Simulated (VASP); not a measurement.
# MgH20Cl2O10 in VASP: notebook, part 2 of 2

VASP 6.6.1.

### 3 Single point, PBE

File INCAR:

```
SYSTEM = MgH20Cl2O10
PREC     = Accurate       ! precision mode
ENCUT    = 520            ! plane-wave cutoff, eV
EDIFF    = 1E-6           ! SCF threshold, eV
ISMEAR   = -1             ! smearing method
SIGMA    = 0.02           ! smearing width, eV
LREAL    = Auto         
LASPH    = .True.         ! aspherical terms in the spheres
NELM     = 120            ! most SCF steps
ALGO     = Normal         ! electronic algorithm
ISIF     = 2              ! what is computed and relaxed
LWAVE    = .False.        ! write WAVECAR
LCHARG   = .False.        ! write CHGCAR
GGA      = PE             ! functional
NBANDS   = 70             ! bands
GGA_COMPAT= .False.
```

File KPOINTS:

```
Automatic mesh
0
Gamma
  1 1 1
  0 0 0
```

File POSCAR:

```
MgH20Cl2O10
1.0
    7.3839930000      0.0000000000      0.0000000000
    0.0000000000      7.3839930000      0.0000000000
    0.0000000000      0.0000000000      7.3839930000
O H Mg Cl
10 20 1 2
Direct
    0.4190821958      0.6145049162      0.1140439868
    1.0424847369      0.2248376996      0.5317719017
    0.3055528357      0.7206805315      0.8247434687
    0.2214655404      0.3171048510      0.2224677082
    0.8295782512      0.6249735069      0.2940820773
    0.2535484527      0.1658858561      0.8434867151
    0.5512329169      0.3983075282      0.7967504845
    0.5892882076      0.0531961501      0.6930532031
    0.2088301005      0.7559730894      0.3562571091
    0.5973190928      0.2015576125      0.1815277994
    0.3868773982      0.6885976192      0.0005281695
    0.3380555751      0.6570022480      0.2157098470
    0.9905616108      0.1075840673      0.5748786598
    0.9444348065      0.2963572690      0.4846835581
    0.2105906655      0.7724411440      0.7586951938
    0.3433643558      0.6091013358      0.7572190277
    0.1044421358      0.3763275507      0.1805256316
    0.1947591229      0.2450571121      0.3442581812
    0.8740528329      0.5846023960      0.1675516215
    0.6905748692      0.6317855393      0.2847104541
    0.1386106406      0.1721426334      0.9000550244
    0.2167932716      0.2020586964      0.7124058758
    0.6833700953      0.4395318360      0.8261925492
    0.5722784407      0.2627846478      0.7309730657
    0.4905475940     -0.0071235170      0.7579367965
    0.6866068264     -0.0460861759      0.6879611072
    0.2597375160      0.8254206091      0.4592637073
    0.0714518554      0.7442721032      0.3994315813
    0.7280342763      0.1913192496      0.1371344745
    0.5764360828      0.1084914355      0.2833155449
    0.4065957267      0.3307560015      0.0373781503
    0.9368508340      0.8689878227      0.6725358488
    0.9293481183      0.3728470490      0.9666856401
```

Potentials or basis: VASP PAW PBE potentials, release 64 (O, H, Mg, Cl).

Started as:

```console
cat potpaw_PBE.64/O/POTCAR potpaw_PBE.64/H/POTCAR potpaw_PBE.64/Mg/POTCAR potpaw_PBE.64/Cl/POTCAR > POTCAR
mpirun -np 1 vasp_gam > vasp.out
```

OUTCAR:

```text
SYSTEM = MgH20Cl2O10
   PREC = Accurate
   ENCUT = 520
   EDIFF = 1E-6
   ISMEAR = -1
   LREAL = Auto
   LASPH = .True.
   NELM = 120
   ISIF = 2
   GGA = PE

 ion  position               nearest neighbor table
   1  0.419  0.615  0.114-  12 1.01  11 1.03  31 2.17
   2  0.042  0.225  0.532-  14 0.96  13 1.00
   3  0.306  0.721  0.825-  15 0.94  16 1.00
   4  0.221  0.317  0.222-  17 1.02  18 1.06  31 1.94
   5  0.830  0.625  0.294-  20 1.03  19 1.03
   6  0.254  0.166  0.843-  21 0.95  22 1.04  31 2.19
   7  0.551  0.398  0.797-  23 1.04  24 1.12  31 2.13
   8  0.589  0.053  0.693-  25 0.98  26 1.03
   9  0.209  0.756  0.356-  27 0.99  28 1.07
  10  0.597  0.202  0.182-  29 1.02  30 1.03  31 2.01
  11  0.387  0.689  0.001-   1 1.03
  12  0.338  0.657  0.216-   1 1.01
  13  0.991  0.108  0.575-   2 1.00
  14  0.944  0.296  0.485-   2 0.96
  15  0.211  0.772  0.759-   3 0.94
  16  0.343  0.609  0.757-   3 1.00
[... 12 lines left out ...]
  29  0.728  0.191  0.137-  10 1.02
  30  0.576  0.108  0.283-  10 1.03
  31  0.407  0.331  0.037-   4 1.94  10 2.01   7 2.13   1 2.17   6 2.19
  32  0.937  0.869  0.673-
  33  0.929  0.373  0.967-

  LATTYP: Found a simple cubic cell.
 ALAT       =     7.3839930000

  Lattice vectors:

 A1 = (   7.3839930000,   0.0000000000,   0.0000000000)
 A2 = (   0.0000000000,   7.3839930000,   0.0000000000)
 A3 = (   0.0000000000,   0.0000000000,   7.3839930000)

Analysis of symmetry for initial positions (statically):
=====================================================================
 Subroutine PRICEL returns:
 Original cell was already a primitive cell.

 Routine SETGRP: Setting up the symmetry group for a
 simple cubic supercell.

 Subroutine GETGRP returns: Found  1 space group operations
 (whereof  1 operations were pure point group operations)
 out of a pool of 48 trial point group operations.

The static configuration has the point symmetry C_1 .

Analysis of symmetry for dynamics (positions and initial velocities):
=====================================================================
 Subroutine PRICEL returns:
 Original cell was already a primitive cell.

 Routine SETGRP: Setting up the symmetry group for a
 simple cubic supercell.

 Subroutine GETGRP returns: Found  1 space group operations
 (whereof  1 operations were pure point group operations)
 out of a pool of 48 trial point group operations.

The dynamic configuration has the point symmetry C_1 .

 Subroutine INISYM returns: Found  1 space group operations
 (whereof  1 operations are pure point group operations),
 and found     1 'primitive' translations

----------------------------------------------------------------------------------------

                                     Primitive cell

  volume of cell :     402.6001

  direct lattice vectors                    reciprocal lattice vectors
     7.383993000  0.000000000  0.000000000     0.135428081  0.000000000  0.000000000
     0.000000000  7.383993000  0.000000000     0.000000000  0.135428081  0.000000000
     0.000000000  0.000000000  7.383993000     0.000000000  0.000000000  0.135428081

  length of vectors
     7.383993000  7.383993000  7.383993000     0.135428081  0.135428081  0.135428081

  position of ions in fractional coordinates (direct lattice)
     0.419082196  0.614504916  0.114043987
     0.042484737  0.224837700  0.531771902
     0.305552836  0.720680532  0.824743469
     0.221465540  0.317104851  0.222467708
     0.829578251  0.624973507  0.294082077
     0.253548453  0.165885856  0.843486715
[... 25 lines left out ...]
     0.936850834  0.868987823  0.672535849
     0.929348118  0.372847049  0.966685640

  ion indices of the primitive-cell ions
   primitive index   ion index
                 1           1
                 2           2
                 3           3
                 4           4
                 5           5
                 6           6
[... 25 lines left out ...]
                32          32
                33          33

----------------------------------------------------------------------------------------

 KPOINTS: Automatic mesh

Automatic generation of k-mesh.
 Grid dimensions read from file:
 generate k-points for:    1    1    1

 Generating k-lattice:

  Cartesian coordinates                     Fractional coordinates (reciprocal lattice)
     0.135428081  0.000000000  0.000000000     1.000000000  0.000000000  0.000000000
     0.000000000  0.135428081  0.000000000     0.000000000  1.000000000  0.000000000
     0.000000000  0.000000000  0.135428081     0.000000000  0.000000000  1.000000000

  Length of vectors
     0.135428081  0.135428081  0.135428081

  Shift w.r.t. Gamma in fractional coordinates (k-lattice)
     0.000000000  0.000000000  0.000000000

 Subroutine IBZKPT returns following result:
 ===========================================

 Found      1 irreducible k-points:

 Following reciprocal coordinates:
            Coordinates               Weight
  0.000000  0.000000  0.000000      1.000000
   k-points           NKPTS =      1   k-points in BZ     NKDIM =      1   number of bands    NBANDS=     70
   number of dos      NEDOS =    301   number of ions     NIONS =     33
   total plane-waves  NPLWV = 175616
   dimension x,y,z NGX =    56 NGY =   56 NGZ =   56
   dimension x,y,z NGXF=   112 NGYF=  112 NGZF=  112
   ions per type =              10  20   1   2
   NGX,Y,Z   is equivalent  to a cutoff of  12.61, 12.61, 12.61 a.u.
   NGXF,Y,Z  is equivalent  to a cutoff of  25.22, 25.22, 25.22 a.u.
 SYSTEM =  MgH20Cl2O10
   PREC   = accura    normal or accurate (medium, high low for compatibility)
   ISTART =      0    job   : 0-new  1-cont  2-samecut
   ICHARG =      2    charge: 1-file 2-atom 10-const
   ISPIN  =      1    spin polarized calculation?
   LNONCOLLINEAR =      F non collinear calculations
   LSORBIT =      F    spin-orbit coupling
   LASPH  =      T    aspherical Exc in radial PAW
   ENCUT  =  520.0 eV  38.22 Ry    6.18 a.u.  13.73 13.73 13.73*2*pi/ulx,y,z
   NELM   =    120;   NELMIN=  2; NELMDL= -5     # of ELM steps
   EDIFF  = 0.1E-05   stopping-criterion for ELM
   LREAL  =      T    real-space projection
   EDIFFG = 0.1E-04   stopping-criterion for IOM
   NSW    =      0    number of steps for IOM
   IBRION =     -1    ionic relax: 0-MD 1-quasi-New 2-CG
   NFREE  =      0    steps in history (QN), initial steepest desc. (CG)
   ISIF   =      2    stress and relaxation
   ISYM   =      2    0-nonsym 1-usesym 2-fastsym
   POTIM  = 0.5000    time-step for ionic-motion
   TEBEG  =    0.0;   TEEND  =   0.0 temperature during run
   PSTRESS=    0.0 pullay stress
   NELECT =      96.0000    total number of electrons
   NUPDOWN=      -1.0000    fix difference up-down
   EMIN   =  10.00;   EMAX   =-10.00  energy-range for DOS
   EFERMI =   0.00;   METHOD = LEGACY
   ISMEAR =    -1;   SIGMA  =   0.02  broadening in eV -4-tet -1-fermi 0-gaus
   EFERMI_NEDOS =   21; number of points for ismear=-14 and -15
   IALGO  =     38    algorithm
   IMIX   =      4    mixing-type and parameters
     AMIX     =   0.40;   BMIX     =  1.00
     AMIX_MAG =   1.60;   BMIX_MAG =  1.00
  volume/ion in A,a.u.               =      12.20        82.33
  Fermi-wavevector in a.u.,A,eV,Ry     =   1.015174  1.918401 14.021878  1.030579
  Thomas-Fermi vector in A             =   2.148445
   LORBIT       =      0    0 simple, 1 ext, 2 COOP (PROOUT), +10 PAW based schemes
   GGA     = PE    functional components
   LHFCALC =     F    Hartree Fock is set to
   AEXX    =    0.0000 exact exchange contribution
   IVDW    =     0    specifies the selected vdW correction
   LEPSILON=     F    determine dielectric tensor
   LRPA    =     F    only Hartree local field effects (RPA)
 non-spin polarized calculation
  energy-cutoff  :      520.00
  volume of cell :      402.60
 maximum number of plane-waves:      5414
 NGX is ok and might be reduce to    54

 number of electron      96.0000001 magnetization

 Free energy of the ion-electron system (eV)
  ---------------------------------------------------
  ext. energy  EPLUGINS =         0.00000000
  ---------------------------------------------------
  free energy    TOTEN  =      -155.76547492 eV

  energy without entropy =     -155.76547492  energy(sigma->0) =     -155.76547492

 E-fermi :  -2.0953     XC(G=0):  -6.7320

 val. band max:       -2.5909029352   @ k =   0.0000   0.0000   0.0000
 cond. band min:       1.0940156802   @ k =   0.0000   0.0000   0.0000
 fundamental gap:      3.6849186154
 Fermi energy:        -2.0952893309

 k-point     1 :       0.0000    0.0000    0.0000
  band No.  band energies     occupation
      1     -22.6955      2.00000
      2     -22.5378      2.00000
      3     -22.4602      2.00000
      4     -22.0887      2.00000
      5     -21.8120      2.00000
      6     -21.6976      2.00000
[... 52 lines left out ...]
     59       5.7802      0.00000
     60       6.1135      0.00000
 [bands above 60 left out]

------------------------ aborting loop because EDIFF is reached ----------------------------------------

  FORCE on cell =-STRESS in cart. coord.  units (eV):
  Direction    XX          YY          ZZ          XY          YZ          ZX
  --------------------------------------------------------------------------------------
  -------------------------------------------------------------------------------------
  Total       -3.3964059     -6.0030997     -5.4968250     -1.0860433     -0.7057417      1.2482135
  in kB      -13.5162540    -23.8897887    -21.8750304     -4.3219914     -2.8085523      4.9673599
  external PRESSURE =     -19.7603577 kB  Pullay stress =       0.0000000 kB

 VOLUME and BASIS-vectors are now :
 -----------------------------------------------------------------------------
  energy-cutoff  :      520.00
  volume of cell :      402.60
      direct lattice vectors                 reciprocal lattice vectors
     7.383993000  0.000000000  0.000000000     0.135428081  0.000000000  0.000000000
     0.000000000  7.383993000  0.000000000     0.000000000  0.135428081  0.000000000
     0.000000000  0.000000000  7.383993000     0.000000000  0.000000000  0.135428081

 POSITION                                       TOTAL-FORCE (eV/Angst)
 -----------------------------------------------------------------------------------
      3.09450      4.53750      0.84210         0.452181     -0.388444     -0.082287
      0.31371      1.66020      3.92660         1.075096     -0.150686     -0.228271
      2.25620      5.32150      6.08990         2.420522     -1.756837     -0.634484
      1.63530      2.34150      1.64270        -0.924624     -1.149671      2.174615
      6.12560      4.61480      2.17150        -1.161889     -0.334660     -1.397888
      1.87220      1.22490      6.22830         1.524685      0.560948     -2.186487
[... 25 lines left out ...]
      6.91770      6.41660      4.96600         0.143582     -0.307319      0.009127
      6.86230      2.75310      7.13800        -0.425393      0.144994      0.166569
 -----------------------------------------------------------------------------------
    total drift:                               -0.001570     -0.003362     -0.005070

  FREE ENERGIE OF THE ION-ELECTRON SYSTEM (eV)
  ---------------------------------------------------
  free  energy   TOTEN  =      -155.7654749228 eV

  energy  without entropy=     -155.7654749228  energy(sigma->0) =     -155.76547492
```

Run time: 51 s. Hardware: 1 thread of Intel Xeon 8481C, shared host; peak memory 0.4 GiB.

What came out:

| Property | Result |
| --- | --- |
| Free energy | -155.7655 eV |
| Pressure | -2.0 GPa |
| Largest force | 3.057 eV/Å |
| Band gap on the k mesh | 3.68 eV |

Forces on the atoms (eV/Å):
```
O    0.452 -0.388 -0.082
O    1.075 -0.151 -0.228
O    2.421 -1.757 -0.634
O   -0.925 -1.150  2.175
O   -1.162 -0.335 -1.398
O    1.525  0.561 -2.186
O    1.644 -1.727 -0.504
O   -0.284 -0.925 -0.133
O   -2.236  0.511  1.839
O    0.879 -1.829  1.269
H   -0.072 -0.399  1.159
H    0.117 -0.137 -0.499
H   -0.184 -0.439  0.033
H   -0.431  0.607 -0.032
H   -2.424  1.126 -0.930
H   -0.128  0.926  0.468
H    0.597 -0.734  0.251
H   -0.202  1.396 -1.922
H   -1.015  0.413  1.583
H    2.190 -0.156 -0.218
H   -1.938 -0.062  0.866
H    0.451 -0.250  1.805
H   -1.692 -0.695 -0.335
H   -0.060  2.059  1.300
H   -0.151  0.215 -0.057
H    0.064  1.112 -0.040
H   -0.206 -0.432 -0.706
H    2.193  0.095 -0.953
H   -1.187  0.320  0.315
H    0.522  1.495 -1.683
Mg   0.449  0.892 -0.697
Cl   0.144 -0.307  0.009
Cl  -0.425  0.145  0.167
```

Stress tensor (GPa, compression positive):
```
-1.35 -0.43  0.50
-0.43 -2.39 -0.28
 0.50 -0.28 -2.19
```

Levels at points of the mesh, in eV from the valence-band top:
```csv
k point,band 45,band 46,band 47,band 48,band 49,band 50,band 51,band 52
"(0.00, 0.00, 0.00)",-0.49,-0.35,-0.26,0.00,3.68,5.99,6.32,6.67
```

Caveat: the k points lie up to 0.85 Å⁻¹ apart.
